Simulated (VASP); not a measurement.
# WS2 (R3m) in VASP: notebook

WS2 is run at these levels: PBE+D3(BJ); tasks: single point, relaxation of cell and atoms.

Program: VASP 6.6.1. These are calculated values, not measurements. Logs are shortened: lines on timing, memory, paths and dates and some standing lists are left out, and cuts for length are marked.

## (1) The cell of the first run

Symmetry: R3m, No. 160, trigonal system. Conventional cell: a = 3.157 Å, b = 3.157 Å, c = 18.117 Å, α = 90.00°, β = 90.00°, γ = 120.00°. Within 3.2 Å of W (site symmetry 3m) lie 6 S at 2.41 Å and 6 W at 3.16 Å. Within 3.2 Å of S (site symmetry 3m) lie 3 W at 2.41 Å and 7 S at 3.15 to 3.16 Å. Within 3.2 Å of S (site symmetry 3m) lie 3 W at 2.41 Å and 7 S at 3.15 to 3.16 Å.

## (2) Single point, PBE+D3(BJ)

The input, INCAR:

```
PREC = Accurate
ENCUT = 520
EDIFF = 1E-7
ISMEAR = 0
SIGMA = 0.02
LREAL = False
LASPH = True
NELM = 100
ALGO = Normal
ISIF = 2
LWAVE = False
LCHARG = False
GGA = PE
IVDW = 12
NBANDS = 20
```

The input, KPOINTS:

```
regular mesh
0
Gamma
  12 12 12
```

The input, POSCAR:

```
WS2
1.0
    1.5785298730      0.9113646471      6.0389207714
   -1.5785298730      0.9113646471      6.0389207714
    0.0000000000     -1.8227292943      6.0389207714
W S
1 2
Direct
   -0.0006559535     -0.0006559535     -0.0006559535
    0.7527897860      0.7527897860      0.7527897860
    0.5791661675      0.5791661675      0.5791661675
```

Potentials or basis: VASP PAW PBE potentials, release 64 (W_sv, S).

Started as:

```console
$ cat potpaw_PBE.64/W_sv/POTCAR potpaw_PBE.64/S/POTCAR > POTCAR
$ mpirun -np 1 vasp_std > vasp.out
```

OUTCAR:

```text
PREC = Accurate
   ENCUT = 520
   EDIFF = 1E-7
   ISMEAR = 0
   LREAL = False
   LASPH = True
   NELM = 100
   ISIF = 2
   GGA = PE
   IVDW = 12
 IVDW          = 12

 ion  position               nearest neighbor table
   1  0.999  0.999  0.999-   2 2.41   2 2.41   2 2.41   3 2.41   3 2.41   3 2.41
   2  0.753  0.753  0.753-   1 2.41   1 2.41   1 2.41
   3  0.579  0.579  0.579-   1 2.41   1 2.41   1 2.41

  LATTYP: Found a trigonal (rhomboedric) cell.
 ALAT       =     6.3080033420
 COS(alpha) =     0.8747574861

  Lattice vectors:

 A1 = (   1.5785298730,   0.9113646471,   6.0389207714)
 A2 = (  -1.5785298730,   0.9113646471,   6.0389207714)
 A3 = (   0.0000000000,  -1.8227292943,   6.0389207714)

Analysis of symmetry for initial positions (statically):
=====================================================================
 Subroutine PRICEL returns:
 Original cell was already a primitive cell.

 Routine SETGRP: Setting up the symmetry group for a
 trigonal (rhombohedral) supercell.

 Subroutine GETGRP returns: Found  6 space group operations
 (whereof  6 operations were pure point group operations)
 out of a pool of 12 trial point group operations.

The static configuration has the point symmetry C_3v.

Analysis of symmetry for dynamics (positions and initial velocities):
=====================================================================
 Subroutine PRICEL returns:
 Original cell was already a primitive cell.

 Routine SETGRP: Setting up the symmetry group for a
 trigonal (rhombohedral) supercell.

 Subroutine GETGRP returns: Found  6 space group operations
 (whereof  6 operations were pure point group operations)
 out of a pool of 12 trial point group operations.

The dynamic configuration has the point symmetry C_3v.

 Subroutine INISYM returns: Found  6 space group operations
 (whereof  6 operations are pure point group operations),
 and found     1 'primitive' translations

----------------------------------------------------------------------------------------

                                     Primitive cell

  volume of cell :      52.1261

  direct lattice vectors                    reciprocal lattice vectors
     1.578529873  0.911364647  6.038920771     0.316750420  0.182875940  0.055197501
    -1.578529873  0.911364647  6.038920771    -0.316750420  0.182875940  0.055197501
     0.000000000 -1.822729294  6.038920771     0.000000000 -0.365751880  0.055197501

  length of vectors
     6.308003342  6.308003342  6.308003342     0.369893501  0.369893501  0.369893501

  position of ions in fractional coordinates (direct lattice)
     0.999344046  0.999344046  0.999344046
     0.752789786  0.752789786  0.752789786
     0.579166167  0.579166167  0.579166167

  ion indices of the primitive-cell ions
   primitive index   ion index
                 1           1
                 2           2
                 3           3

----------------------------------------------------------------------------------------

 KPOINTS: regular mesh

Automatic generation of k-mesh.
 Grid dimensions read from file:
 generate k-points for:   12   12   12

 Generating k-lattice:

  Cartesian coordinates                     Fractional coordinates (reciprocal lattice)
     0.026395868  0.015239662  0.004599792     0.083333333  0.000000000  0.000000000
    -0.026395868  0.015239662  0.004599792     0.000000000  0.083333333  0.000000000
     0.000000000 -0.030479323  0.004599792     0.000000000  0.000000000  0.083333333

  Length of vectors
     0.030824458  0.030824458  0.030824458

  Shift w.r.t. Gamma in fractional coordinates (k-lattice)
     0.000000000  0.000000000  0.000000000

 Subroutine IBZKPT returns following result:
 ===========================================

 Found    189 irreducible k-points:

 Following reciprocal coordinates:
            Coordinates               Weight
  0.000000  0.000000  0.000000      1.000000
  0.083333 -0.000000 -0.000000      6.000000
  0.166667 -0.000000 -0.000000      6.000000
  0.250000 -0.000000 -0.000000      6.000000
  0.333333 -0.000000  0.000000      6.000000
  0.416667 -0.000000 -0.000000      6.000000
[... 16 lines left out ...]
  0.500000  0.166667  0.000000     12.000000
 -0.416667  0.166667  0.000000     12.000000
 [... further k-points ...]
   k-points           NKPTS =    189   k-points in BZ     NKDIM =    189   number of bands    NBANDS=     20
   number of dos      NEDOS =    301   number of ions     NIONS =      3
   total plane-waves  NPLWV = 110592
   dimension x,y,z NGX =    48 NGY =   48 NGZ =   48
   dimension x,y,z NGXF=    96 NGYF=   96 NGZF=   96
   ions per type =               1   2
   NGX,Y,Z   is equivalent  to a cutoff of  12.65, 12.65, 12.65 a.u.
   NGXF,Y,Z  is equivalent  to a cutoff of  25.30, 25.30, 25.30 a.u.
 SYSTEM =  unknown system
   PREC   = accura    normal or accurate (medium, high low for compatibility)
   ISTART =      0    job   : 0-new  1-cont  2-samecut
   ICHARG =      2    charge: 1-file 2-atom 10-const
   ISPIN  =      1    spin polarized calculation?
   LNONCOLLINEAR =      F non collinear calculations
   LSORBIT =      F    spin-orbit coupling
   LASPH  =      T    aspherical Exc in radial PAW
   ENCUT  =  520.0 eV  38.22 Ry    6.18 a.u.  11.73 11.73 11.73*2*pi/ulx,y,z
   NELM   =    100;   NELMIN=  2; NELMDL= -5     # of ELM steps
   EDIFF  = 0.1E-06   stopping-criterion for ELM
   LREAL  =      F    real-space projection
   EDIFFG = 0.1E-05   stopping-criterion for IOM
   NSW    =      0    number of steps for IOM
   IBRION =     -1    ionic relax: 0-MD 1-quasi-New 2-CG
   NFREE  =      0    steps in history (QN), initial steepest desc. (CG)
   ISIF   =      2    stress and relaxation
   ISYM   =      2    0-nonsym 1-usesym 2-fastsym
   POTIM  = 0.5000    time-step for ionic-motion
   TEBEG  =    0.0;   TEEND  =   0.0 temperature during run
   PSTRESS=    0.0 pullay stress
   NELECT =      26.0000    total number of electrons
   NUPDOWN=      -1.0000    fix difference up-down
   EMIN   =  10.00;   EMAX   =-10.00  energy-range for DOS
   EFERMI =   0.00;   METHOD = LEGACY
   ISMEAR =     0;   SIGMA  =   0.02  broadening in eV -4-tet -1-fermi 0-gaus
   EFERMI_NEDOS =   21; number of points for ismear=-14 and -15
   IALGO  =     38    algorithm
   IMIX   =      4    mixing-type and parameters
     AMIX     =   0.40;   BMIX     =  1.00
     AMIX_MAG =   1.60;   BMIX_MAG =  1.00
  volume/ion in A,a.u.               =      17.38       117.25
  Fermi-wavevector in a.u.,A,eV,Ry     =   1.298317  2.453463 22.934350  1.685627
  Thomas-Fermi vector in A             =   2.429653
   LORBIT       =      0    0 simple, 1 ext, 2 COOP (PROOUT), +10 PAW based schemes
   GGA     = PE    functional components
   LHFCALC =     F    Hartree Fock is set to
   AEXX    =    0.0000 exact exchange contribution
   IVDW    =    12    specifies the selected vdW correction
   LEPSILON=     F    determine dielectric tensor
   LRPA    =     F    only Hartree local field effects (RPA)
 non-spin polarized calculation
 Gauss-broadening in eV      SIGMA  =   0.02
  energy-cutoff  :      520.00
  volume of cell :       52.13
 maximum number of plane-waves:      1421
   NGX = 23   NGY = 23   NGZ = 23

 number of electron      25.9999999 magnetization

 Free energy of the ion-electron system (eV)
  ---------------------------------------------------
  ext. energy  EPLUGINS =         0.00000000
  ---------------------------------------------------
  free energy    TOTEN  =       -23.58800057 eV

  energy without entropy =      -23.58800057  energy(sigma->0) =      -23.58800057

 E-fermi :   7.9602     XC(G=0): -11.1021

 val. band max:        7.8299259087   @ k =   0.5000   0.5000   0.5000
 cond. band min:       8.7620125608   @ k =  -0.1667   0.1667   0.0000
 fundamental gap:      0.9320866521
 Fermi energy:         7.9601566540

 k-point     1 :       0.0000    0.0000    0.0000
  band No.  band energies     occupation
      1     -66.8746      2.00000
      2     -31.1330      2.00000
      3     -30.9549      2.00000
      4     -30.9549      2.00000
      5      -7.9176      2.00000
      6      -5.8596      2.00000
[... 12 lines left out ...]
     19      15.5182      0.00000
     20      16.6741      0.00000

 k-point     2 :       0.0833   -0.0000   -0.0000
  band No.  band energies     occupation
      1     -66.8734      2.00000
      2     -31.1286      2.00000
      3     -30.9797      2.00000
      4     -30.9607      2.00000
      5      -7.7978      2.00000
      6      -5.8268      2.00000
[... 12 lines left out ...]
     19      15.9822      0.00000
     20      16.6137      0.00000

 k-point     3 :       0.1667   -0.0000   -0.0000
  band No.  band energies     occupation
      1     -66.8699      2.00000
      2     -31.1163      2.00000
      3     -31.0470      2.00000
      4     -30.9763      2.00000
      5      -7.4554      2.00000
      6      -5.7328      2.00000
[... 12 lines left out ...]
     19      16.2103      0.00000
     20      16.8724      0.00000

 k-point     4 :       0.2500   -0.0000   -0.0000
  band No.  band energies     occupation
      1     -66.8652      2.00000
      2     -31.1377      2.00000
      3     -31.0996      2.00000
      4     -30.9977      2.00000
      5      -6.9418      2.00000
      6      -5.5926      2.00000
[... 12 lines left out ...]
     19      15.9509      0.00000
     20      16.6125      0.00000

 k-point     5 :       0.3333   -0.0000    0.0000
  band No.  band energies     occupation
      1     -66.8606      2.00000
      2     -31.2270      2.00000
      3     -31.0828      2.00000
      4     -31.0189      2.00000
      5      -6.3513      2.00000
      6      -5.4371      2.00000
[... 12 lines left out ...]
     19      15.2253      0.00000
     20      15.5768      0.00000
[... 353 lines left out ...]
      6      -5.5664      2.00000
[... 12 lines left out ...]
     19      16.0860      0.00000
     20      16.7087      0.00000

 k-point    22 :       0.4167    0.1667    0.0000
  band No.  band energies     occupation
      1     -66.8588      2.00000
      2     -31.2268      2.00000
      3     -31.0766      2.00000
      4     -31.0603      2.00000
      5      -6.0855      2.00000
      6      -5.4080      2.00000
[... 12 lines left out ...]
     19      15.8264      0.00000
     20      16.2946      0.00000

 k-point    23 :       0.5000    0.1667    0.0000
  band No.  band energies     occupation
      1     -66.8559      2.00000
      2     -31.2701      2.00000
      3     -31.0868      2.00000
      4     -31.0659      2.00000
      5      -5.6348      2.00000
      6      -5.2707      2.00000
[... 12 lines left out ...]
     19      15.7331      0.00000
     20      16.1416      0.00000

 k-point    24 :      -0.4167    0.1667    0.0000
  band No.  band energies     occupation
      1     -66.8548      2.00000
      2     -31.2856      2.00000
      3     -31.0966      2.00000
      4     -31.0620      2.00000
      5      -5.4592      2.00000
      6      -5.2100      2.00000
[... 12 lines left out ...]
     19      15.9487      0.00000
     20      16.0794      0.00000

 [... further k-points ...]

------------------------ aborting loop because EDIFF is reached ----------------------------------------

 Edisp (eV)   -1.31058

 E8    (eV) :    -0.5509

  FORCE on cell =-STRESS in cart. coord.  units (eV):
  Direction    XX          YY          ZZ          XY          YZ          ZX
  --------------------------------------------------------------------------------------
  -------------------------------------------------------------------------------------
  Total       0.00048     0.00048    -0.00478     0.00000     0.00000    -0.00000
  in kB       0.01474     0.01474    -0.14707     0.00000     0.00000    -0.00000
  external pressure =       -0.04 kB  Pullay stress =        0.00 kB

 VOLUME and BASIS-vectors are now :
 -----------------------------------------------------------------------------
  energy-cutoff  :      520.00
  volume of cell :       52.13
      direct lattice vectors                 reciprocal lattice vectors
     1.578529873  0.911364647  6.038920771     0.316750420  0.182875940  0.055197501
    -1.578529873  0.911364647  6.038920771    -0.316750420  0.182875940  0.055197501
     0.000000000 -1.822729294  6.038920771     0.000000000 -0.365751880  0.055197501

 POSITION                                       TOTAL-FORCE (eV/Angst)
 -----------------------------------------------------------------------------------
      0.00000     -0.00000     18.10488         0.000000     -0.000000      0.001124
      0.00000     -0.00000     13.63811         0.000000     -0.000000      0.000856
      0.00000     -0.00000     10.49262         0.000000      0.000000     -0.001980
 -----------------------------------------------------------------------------------
    total drift:                               -0.000000     -0.000000     -0.000165

  FREE ENERGIE OF THE ION-ELECTRON SYSTEM (eV)
  ---------------------------------------------------
  free  energy   TOTEN  =       -24.8985758178 eV

  energy  without entropy=      -24.8985758178  energy(sigma->0) =      -24.89857582
```

Wall time 9.6 min (1 thread of Intel Xeon Platinum 8259CL at 2.50GHz (Skylake/Cascade Lake), shared host); peak memory 0.43 GiB.

Results:

| Item | Value |
| --- | --- |
| Free energy | -24.8986 eV |
| Pressure | 0.0 GPa |
| Band gap on the k mesh | 0.93 eV, indirect (least direct gap 1.92 eV) |
| Dispersion energy per atom | -0.437 eV |

Levels at points of the mesh, in eV from the valence-band top:
| k point | band 11 | band 12 | band 13 | band 14 | band 15 | band 16 |
| --- | --- | --- | --- | --- | --- | --- |
| (0.00, 0.00, 0.00) | -2.33 | -1.43 | -1.34 | 2.13 | 2.13 | 2.44 |
| (0.50, 0.00, 0.00) | -2.63 | -1.84 | -1.79 | 2.27 | 2.52 | 3.60 |
| (0.50, 0.50, 0.00) | -3.32 | -2.11 | -1.62 | 2.22 | 2.69 | 3.14 |
| (0.50, 0.50, 0.50) | -2.28 | -2.28 | 0.00 | 2.21 | 2.21 | 2.30 |

Caveat: spin-orbit coupling is left out, which moves the levels of the heavy elements. A k mesh can miss the band edges.

(Continued in part 2 of 2.)
